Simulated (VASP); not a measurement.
# ZnS in VASP: further runs

Runs on ZnS. Level: PBE. Tasks: single point.

Program: VASP 6.6.1. These are calculated values, not measurements. Logs are shortened: lines on timing, memory, paths and dates and some standing lists are left out, and cuts for length are marked.

## (1) The cell of the first run

The cell holds a slab with vacuum, 2 atoms: a = 3.605 Å, b = 3.605 Å, c = 18.000 Å, α = 90.00°, β = 90.00°, γ = 120.00°.

## (2) Single point, PBE

Input file INCAR:

```
SYSTEM = ZnS
ALGO = Normal
DIPOL = 0.5 0.5 0.513
EDIFF = 1E-6
ENCUT = 400
GGA = PE
GGA_COMPAT = .FALSE.
IDIPOL = 3
ISIF = 2
ISMEAR = 0
LASPH = .TRUE.
LCHARG = .TRUE.
LDIPOL = .TRUE.
LELF = .TRUE.
LREAL = .FALSE.
LVACPOTAV = .TRUE.
LVHAR = .TRUE.
LWAVE = .FALSE.
NBANDS = 16
NELM = 120
NELMDL = -8
PREC = Accurate
SIGMA = 0.1
```

Input file KPOINTS:

```
k-points
0
G
  6 6 1
  0 0 0
```

Input file POSCAR:

```
ZnS
1.0
    3.6053010000      0.0000000000      0.0000000000
   -1.8026510000      3.1222820000      0.0000000000
    0.0000000000      0.0000000000     18.0000000000
Zn S
1 1
Direct
    0.3333333300      0.6666666700      0.5000000000
    0.6666666700      0.3333333300      0.5260797800
```

Potentials or basis: VASP PAW PBE potentials, release 64 (Zn, S).

Run with:

```
cat potpaw_PBE.64/Zn/POTCAR potpaw_PBE.64/S/POTCAR > POTCAR
mpirun -np 1 vasp_std > vasp.out
```

OUTCAR:

```text
SYSTEM = ZnS
   EDIFF = 1E-6
   ENCUT = 400
   GGA = PE
   ISIF = 2
   ISMEAR = 0
   LASPH = .TRUE.
   LREAL = .FALSE.
   NELM = 120
   NELMDL = -8
   PREC = Accurate

 ion  position               nearest neighbor table
   1  0.333  0.667  0.500-   2 2.13   2 2.13   2 2.13
   2  0.667  0.333  0.526-   1 2.13   1 2.13   1 2.13

  LATTYP: Found a hexagonal cell.
 ALAT       =     3.6053010000
 C/A-ratio  =     4.9926483253

  Lattice vectors:

 A1 = (   3.6053010000,   0.0000000000,   0.0000000000)
 A2 = (  -1.8026510000,   3.1222820000,   0.0000000000)
 A3 = (   0.0000000000,   0.0000000000,  18.0000000000)

Analysis of symmetry for initial positions (statically):
=====================================================================
 Subroutine PRICEL returns:
 Original cell was already a primitive cell.

 Routine SETGRP: Setting up the symmetry group for a
 hexagonal supercell.

 Subroutine GETGRP returns: Found  6 space group operations
 (whereof  6 operations were pure point group operations)
 out of a pool of 24 trial point group operations.

The static configuration has the point symmetry C_3v.

Analysis of symmetry for dynamics (positions and initial velocities):
=====================================================================
 Subroutine PRICEL returns:
 Original cell was already a primitive cell.

 Routine SETGRP: Setting up the symmetry group for a
 hexagonal supercell.

 Subroutine GETGRP returns: Found  6 space group operations
 (whereof  6 operations were pure point group operations)
 out of a pool of 24 trial point group operations.

The dynamic configuration has the point symmetry C_3v.

 Subroutine INISYM returns: Found  6 space group operations
 (whereof  6 operations are pure point group operations),
 and found     1 'primitive' translations

----------------------------------------------------------------------------------------

                                     Primitive cell

  volume of cell :     202.6218

  direct lattice vectors                    reciprocal lattice vectors
     3.605301000  0.000000000  0.000000000     0.277369351  0.160139327  0.000000000
    -1.802651000  3.122282000  0.000000000     0.000000000  0.320278565  0.000000000
     0.000000000  0.000000000 18.000000000     0.000000000  0.000000000  0.055555556

  length of vectors
[... 65 lines left out ...]
   LREAL  =      F    real-space projection
   EDIFFG = 0.1E-04   stopping-criterion for IOM
   NSW    =      0    number of steps for IOM
   IBRION =     -1    ionic relax: 0-MD 1-quasi-New 2-CG
   NFREE  =      0    steps in history (QN), initial steepest desc. (CG)
   ISIF   =      2    stress and relaxation
   ISYM   =      2    0-nonsym 1-usesym 2-fastsym
   POTIM  = 0.5000    time-step for ionic-motion
   TEBEG  =    0.0;   TEEND  =   0.0 temperature during run
   PSTRESS=    0.0 pullay stress
   NELECT =      18.0000    total number of electrons
   NUPDOWN=      -1.0000    fix difference up-down
   EMIN   =  10.00;   EMAX   =-10.00  energy-range for DOS
   EFERMI =   0.00;   METHOD = LEGACY
   ISMEAR =     0;   SIGMA  =   0.10  broadening in eV -4-tet -1-fermi 0-gaus
   EFERMI_NEDOS =   21; number of points for ismear=-14 and -15
   IALGO  =     38    algorithm
   IMIX   =      4    mixing-type and parameters
     AMIX     =   0.40;   BMIX     =  1.00
     AMIX_MAG =   1.60;   BMIX_MAG =  1.00
  volume/ion in A,a.u.               =     101.31       683.68
  Fermi-wavevector in a.u.,A,eV,Ry     =   0.730472  1.380392  7.259925  0.533589
  Thomas-Fermi vector in A             =   1.822450
   LORBIT       =      0    0 simple, 1 ext, 2 COOP (PROOUT), +10 PAW based schemes
   GGA     = PE    functional components
   LHFCALC =     F    Hartree Fock is set to
   AEXX    =    0.0000 exact exchange contribution
   IVDW    =     0    specifies the selected vdW correction
   LEPSILON=     F    determine dielectric tensor
   LRPA    =     F    only Hartree local field effects (RPA)
 non-spin polarized calculation
 Gauss-broadening in eV      SIGMA  =   0.10
  energy-cutoff  :      400.00
  volume of cell :      202.62
 maximum number of plane-waves:      3704
 NGX is ok and might be reduce to    24
   NGX = 11   NGY = 11   NGZ = 59

 dipolmoment           0.000000      0.000000     -0.000003 electrons x Angstroem

 number of electron      17.9999975 magnetization

 dipolmoment           0.000000      0.000000      0.089941 electrons x Angstroem

 Free energy of the ion-electron system (eV)
  ---------------------------------------------------
  ext. energy  EPLUGINS =         0.00000000
  ---------------------------------------------------
  free energy    TOTEN  =        -5.99406282 eV

  energy without entropy =       -5.99406282  energy(sigma->0) =       -5.99406282

 E-fermi :  -3.2541     XC(G=0):  -2.4391

 val. band max:       -3.7425838881   @ k =   0.0000   0.0000   0.0000
 cond. band min:      -1.0108974034   @ k =   0.0000   0.0000   0.0000
 fundamental gap:      2.7316864846
 Fermi energy:        -3.2541247912

 k-point     1 :       0.0000    0.0000    0.0000
  band No.  band energies     occupation
      1     -17.1133      2.00000
      2     -10.8617      2.00000
      3     -10.8617      2.00000
      4     -10.0785      2.00000
      5     -10.0639      2.00000
      6     -10.0639      2.00000
[... 110 lines left out ...]
      3     -10.4385      2.00000
      4     -10.2452      2.00000
      5     -10.1582      2.00000
      6      -9.4894      2.00000
[... 8 lines left out ...]
     15       5.6229      0.00000
     16       6.0217      0.00000

------------------------ aborting loop because EDIFF is reached ----------------------------------------

  FORCE on cell =-STRESS in cart. coord.  units (eV):
  Direction    XX          YY          ZZ          XY          YZ          ZX
  --------------------------------------------------------------------------------------
  -------------------------------------------------------------------------------------
  Total        5.2190990      5.2190982      0.0305236     -0.0000008      0.0000000     -0.0000000
  in kB       41.2686212     41.2686145      0.2413572     -0.0000066      0.0000000     -0.0000000
  external PRESSURE =      27.5928643 kB  Pullay stress =       0.0000000 kB

 VOLUME and BASIS-vectors are now :
 -----------------------------------------------------------------------------
  energy-cutoff  :      400.00
  volume of cell :      202.62
      direct lattice vectors                 reciprocal lattice vectors
     3.605301000  0.000000000  0.000000000     0.277369351  0.160139327  0.000000000
    -1.802651000  3.122282000  0.000000000     0.000000000  0.320278565  0.000000000
     0.000000000  0.000000000 18.000000000     0.000000000  0.000000000  0.055555556

 POSITION                                       TOTAL-FORCE (eV/Angst)
 -----------------------------------------------------------------------------------
     -0.00000      2.08152      9.00000        -0.000000      0.000000     -0.184593
      1.80265      1.04076      9.46944         0.000000     -0.000000      0.184593
 -----------------------------------------------------------------------------------
    total drift:                                0.000014     -0.000007     -0.000411

  FREE ENERGIE OF THE ION-ELECTRON SYSTEM (eV)
  ---------------------------------------------------
  free  energy   TOTEN  =        -5.9940628223 eV

  energy  without entropy=       -5.9940628223  energy(sigma->0) =       -5.99406282

 vacuum level on the upper side and lower side of the slab         2.155         0.710
```

OSZICAR:

```text
N       E                     dE             d eps       ncg     rms          rms(c)
DAV:   1     0.887676079393E+02    0.88768E+02   -0.60805E+03   232   0.700E+02
DAV:   2     0.165611004938E+01   -0.87111E+02   -0.83259E+02   296   0.184E+02
DAV:   3    -0.651000299696E+01   -0.81661E+01   -0.81268E+01   272   0.591E+01
[... 17 lines left out ...]
DAV:  21    -0.599404161153E+01   -0.29643E-04   -0.15579E-06   232   0.696E-03    0.215E-03
DAV:  22    -0.599405624070E+01   -0.14629E-04   -0.67053E-07   232   0.386E-03    0.744E-04
DAV:  23    -0.599405913447E+01   -0.28938E-05   -0.48107E-08   216   0.105E-03    0.555E-04
DAV:  24    -0.599406248767E+01   -0.33532E-05   -0.13585E-07   192   0.138E-03    0.337E-04
DAV:  25    -0.599406282231E+01   -0.33464E-06   -0.73159E-09   200   0.420E-04
   1 F= -.59940628E+01 E0= -.59940628E+01  d E =-.136201E-12
```

Wall time 40 s (1 thread of Intel Xeon Platinum 8259CL at 2.50GHz (Skylake/Cascade Lake), shared host); peak memory 0.23 GiB.

Results:

- Free energy: -5.9941 eV
- Largest force: 0.185 eV/Å
- Band gap on the k mesh: 2.73 eV

Forces in eV/Å, atoms in the order of the input:
```
Zn   0.000  0.000 -0.185
S    0.000  0.000  0.185
```

## (3) Single point, PBE

Input file INCAR:

```
SYSTEM = ZnS
ALGO = Normal ; DIPOL = 0.5 0.5 0.513
EDIFF = 1E-6 ; ENCUT = 400
GGA = PE ; GGA_COMPAT = .False.
IDIPOL = 3 ; ISIF = 2
ISMEAR = 0 ; LASPH = .True.
LCHARG = .False. ; LDIPOL = .True.
LREAL = .False. ; LWAVE = .False.
NBANDS = 16 ; NELM = 120
NELMDL = -8 ; PREC = Accurate
SIGMA = 0.02
```

Input file KPOINTS:

```
k-points
0
Gamma
  6 6 1
  0 0 0
```

POSCAR is that of step 2.

Potentials or basis: VASP PAW PBE potentials, release 64 (Zn, S).

Run with:

```
cat potpaw_PBE.64/Zn/POTCAR potpaw_PBE.64/S/POTCAR > POTCAR
mpirun -np 1 vasp_std > vasp.out
```

OUTCAR:

```text
SYSTEM = ZnS
   EDIFF = 1E-6
   ENCUT = 400
   GGA = PE
   ISIF = 2
   ISMEAR = 0
   LASPH = .True.
   LREAL = .False.
   NELM = 120
   NELMDL = -8
   PREC = Accurate

 ion  position               nearest neighbor table
   1  0.333  0.667  0.500-   2 2.13   2 2.13   2 2.13
   2  0.667  0.333  0.526-   1 2.13   1 2.13   1 2.13

  LATTYP: Found a hexagonal cell.
 ALAT       =     3.6053010000
 C/A-ratio  =     4.9926483253

  Lattice vectors:

 A1 = (   3.6053010000,   0.0000000000,   0.0000000000)
 A2 = (  -1.8026510000,   3.1222820000,   0.0000000000)
 A3 = (   0.0000000000,   0.0000000000,  18.0000000000)

Analysis of symmetry for initial positions (statically):
=====================================================================
 Subroutine PRICEL returns:
 Original cell was already a primitive cell.

 Routine SETGRP: Setting up the symmetry group for a
 hexagonal supercell.

 Subroutine GETGRP returns: Found  6 space group operations
 (whereof  6 operations were pure point group operations)
 out of a pool of 24 trial point group operations.

The static configuration has the point symmetry C_3v.

Analysis of symmetry for dynamics (positions and initial velocities):
=====================================================================
 Subroutine PRICEL returns:
 Original cell was already a primitive cell.

 Routine SETGRP: Setting up the symmetry group for a
 hexagonal supercell.

 Subroutine GETGRP returns: Found  6 space group operations
 (whereof  6 operations were pure point group operations)
 out of a pool of 24 trial point group operations.

The dynamic configuration has the point symmetry C_3v.

 Subroutine INISYM returns: Found  6 space group operations
 (whereof  6 operations are pure point group operations),
 and found     1 'primitive' translations

----------------------------------------------------------------------------------------

                                     Primitive cell

  volume of cell :     202.6218

  direct lattice vectors                    reciprocal lattice vectors
     3.605301000  0.000000000  0.000000000     0.277369351  0.160139327  0.000000000
    -1.802651000  3.122282000  0.000000000     0.000000000  0.320278565  0.000000000
     0.000000000  0.000000000 18.000000000     0.000000000  0.000000000  0.055555556

  length of vectors
     3.605301000  3.605301030 18.000000000     0.320278568  0.320278565  0.055555556

  position of ions in fractional coordinates (direct lattice)
     0.333333330  0.666666670  0.500000000
     0.666666670  0.333333330  0.526079780

  ion indices of the primitive-cell ions
   primitive index   ion index
                 1           1
                 2           2

----------------------------------------------------------------------------------------

 KPOINTS: k-points

Automatic generation of k-mesh.
 Grid dimensions read from file:
 generate k-points for:    6    6    1

 Generating k-lattice:

  Cartesian coordinates                     Fractional coordinates (reciprocal lattice)
     0.046228225  0.026689888  0.000000000     0.166666667  0.000000000  0.000000000
     0.000000000  0.053379761  0.000000000     0.000000000  0.166666667  0.000000000
     0.000000000  0.000000000  0.055555556     0.000000000  0.000000000  1.000000000

  Length of vectors
     0.053379761  0.053379761  0.055555556

  Shift w.r.t. Gamma in fractional coordinates (k-lattice)
     0.000000000  0.000000000  0.000000000

 Subroutine IBZKPT returns following result:
 ===========================================

 Found      7 irreducible k-points:

 Following reciprocal coordinates:
            Coordinates               Weight
  0.000000  0.000000  0.000000      1.000000
  0.166667  0.000000  0.000000      6.000000
  0.333333  0.000000  0.000000      6.000000
  0.500000  0.000000  0.000000      3.000000
  0.166667  0.166667  0.000000      6.000000
  0.333333  0.166667  0.000000     12.000000
  0.333333  0.333333  0.000000      2.000000
   k-points           NKPTS =      7   k-points in BZ     NKDIM =      7   number of bands    NBANDS=     16
   number of dos      NEDOS =    301   number of ions     NIONS =      2
   total plane-waves  NPLWV =  69120
   dimension x,y,z NGX =    24 NGY =   24 NGZ =  120
   dimension x,y,z NGXF=    48 NGYF=   48 NGZF=  240
   ions per type =               1   1
   NGX,Y,Z   is equivalent  to a cutoff of  11.07, 11.07, 11.08 a.u.
   NGXF,Y,Z  is equivalent  to a cutoff of  22.13, 22.13, 22.17 a.u.
 SYSTEM =  ZnS
   PREC   = accura    normal or accurate (medium, high low for compatibility)
   ISTART =      0    job   : 0-new  1-cont  2-samecut
   ICHARG =      2    charge: 1-file 2-atom 10-const
   ISPIN  =      1    spin polarized calculation?
   LNONCOLLINEAR =      F non collinear calculations
   LSORBIT =      F    spin-orbit coupling
   LASPH  =      T    aspherical Exc in radial PAW
   ENCUT  =  400.0 eV  29.40 Ry    5.42 a.u.   5.88  5.88 29.35*2*pi/ulx,y,z
   NELM   =    120;   NELMIN=  2; NELMDL= -8     # of ELM steps
   EDIFF  = 0.1E-05   stopping-criterion for ELM
   LREAL  =      F    real-space projection
   EDIFFG = 0.1E-04   stopping-criterion for IOM
   NSW    =      0    number of steps for IOM
   IBRION =     -1    ionic relax: 0-MD 1-quasi-New 2-CG
   NFREE  =      0    steps in history (QN), initial steepest desc. (CG)
   ISIF   =      2    stress and relaxation
   ISYM   =      2    0-nonsym 1-usesym 2-fastsym
   POTIM  = 0.5000    time-step for ionic-motion
   TEBEG  =    0.0;   TEEND  =   0.0 temperature during run
   PSTRESS=    0.0 pullay stress
   NELECT =      18.0000    total number of electrons
   NUPDOWN=      -1.0000    fix difference up-down
   EMIN   =  10.00;   EMAX   =-10.00  energy-range for DOS
   EFERMI =   0.00;   METHOD = LEGACY
   ISMEAR =     0;   SIGMA  =   0.02  broadening in eV -4-tet -1-fermi 0-gaus
   EFERMI_NEDOS =   21; number of points for ismear=-14 and -15
   IALGO  =     38    algorithm
   IMIX   =      4    mixing-type and parameters
     AMIX     =   0.40;   BMIX     =  1.00
     AMIX_MAG =   1.60;   BMIX_MAG =  1.00
  volume/ion in A,a.u.               =     101.31       683.68
  Fermi-wavevector in a.u.,A,eV,Ry     =   0.730472  1.380392  7.259925  0.533589
  Thomas-Fermi vector in A             =   1.822450
   LORBIT       =      0    0 simple, 1 ext, 2 COOP (PROOUT), +10 PAW based schemes
   GGA     = PE    functional components
   LHFCALC =     F    Hartree Fock is set to
   AEXX    =    0.0000 exact exchange contribution
   IVDW    =     0    specifies the selected vdW correction
   LEPSILON=     F    determine dielectric tensor
   LRPA    =     F    only Hartree local field effects (RPA)
 non-spin polarized calculation
 Gauss-broadening in eV      SIGMA  =   0.02
  energy-cutoff  :      400.00
  volume of cell :      202.62
 maximum number of plane-waves:      3704
 NGX is ok and might be reduce to    24
   NGX = 11   NGY = 11   NGZ = 59

 dipolmoment           0.000000      0.000000     -0.000003 electrons x Angstroem

 number of electron      17.9999975 magnetization

 dipolmoment           0.000000      0.000000      0.089941 electrons x Angstroem

 Free energy of the ion-electron system (eV)
  ---------------------------------------------------
  ext. energy  EPLUGINS =         0.00000000
  ---------------------------------------------------
  free energy    TOTEN  =        -5.99406282 eV

  energy without entropy =       -5.99406282  energy(sigma->0) =       -5.99406282

 E-fermi :  -3.5842     XC(G=0):  -2.4391

 val. band max:       -3.7425838869   @ k =   0.0000   0.0000   0.0000
 cond. band min:      -1.0108974013   @ k =   0.0000   0.0000   0.0000
 fundamental gap:      2.7316864856
 Fermi energy:        -3.5841605251

 k-point     1 :       0.0000    0.0000    0.0000
  band No.  band energies     occupation
      1     -17.1133      2.00000
      2     -10.8617      2.00000
      3     -10.8617      2.00000
      4     -10.0785      2.00000
      5     -10.0639      2.00000
      6     -10.0639      2.00000
[... 110 lines left out ...]
      3     -10.4385      2.00000
      4     -10.2452      2.00000
      5     -10.1582      2.00000
      6      -9.4894      2.00000
[... 8 lines left out ...]
     15       5.6229      0.00000
     16       6.0217      0.00000

------------------------ aborting loop because EDIFF is reached ----------------------------------------

 vacuum level on the upper side and lower side of the slab       (xc-potential included)         0.537        -0.822

  FORCE on cell =-STRESS in cart. coord.  units (eV):
  Direction    XX          YY          ZZ          XY          YZ          ZX
  --------------------------------------------------------------------------------------
  -------------------------------------------------------------------------------------
  Total        5.2190990      5.2190982      0.0305236     -0.0000008      0.0000000      0.0000000
  in kB       41.2686212     41.2686145      0.2413571     -0.0000066      0.0000000      0.0000000
  external PRESSURE =      27.5928643 kB  Pullay stress =       0.0000000 kB

 VOLUME and BASIS-vectors are now :
 -----------------------------------------------------------------------------
  energy-cutoff  :      400.00
  volume of cell :      202.62
      direct lattice vectors                 reciprocal lattice vectors
     3.605301000  0.000000000  0.000000000     0.277369351  0.160139327  0.000000000
    -1.802651000  3.122282000  0.000000000     0.000000000  0.320278565  0.000000000
     0.000000000  0.000000000 18.000000000     0.000000000  0.000000000  0.055555556

 POSITION                                       TOTAL-FORCE (eV/Angst)
 -----------------------------------------------------------------------------------
     -0.00000      2.08152      9.00000         0.000000      0.000000     -0.184593
      1.80265      1.04076      9.46944         0.000000     -0.000000      0.184593
 -----------------------------------------------------------------------------------
    total drift:                                0.000014     -0.000007     -0.000411

  FREE ENERGIE OF THE ION-ELECTRON SYSTEM (eV)
  ---------------------------------------------------
  free  energy   TOTEN  =        -5.9940628224 eV

  energy  without entropy=       -5.9940628224  energy(sigma->0) =       -5.99406282

 vacuum level on the upper side and lower side of the slab         2.120         0.704
```

Run time: 32 s. Hardware: 1 thread of Intel Xeon Platinum 8259CL at 2.50GHz (Skylake/Cascade Lake), shared host; peak memory 0.24 GiB.

What came out:

```
Free energy            : -5.9941 eV
Largest force          : 0.185 eV/Å
Band gap on the k mesh : 2.73 eV
```

Forces in eV/Å, atoms in the order of the input:
```
Zn   0.000  0.000 -0.185
S    0.000  0.000  0.185
```
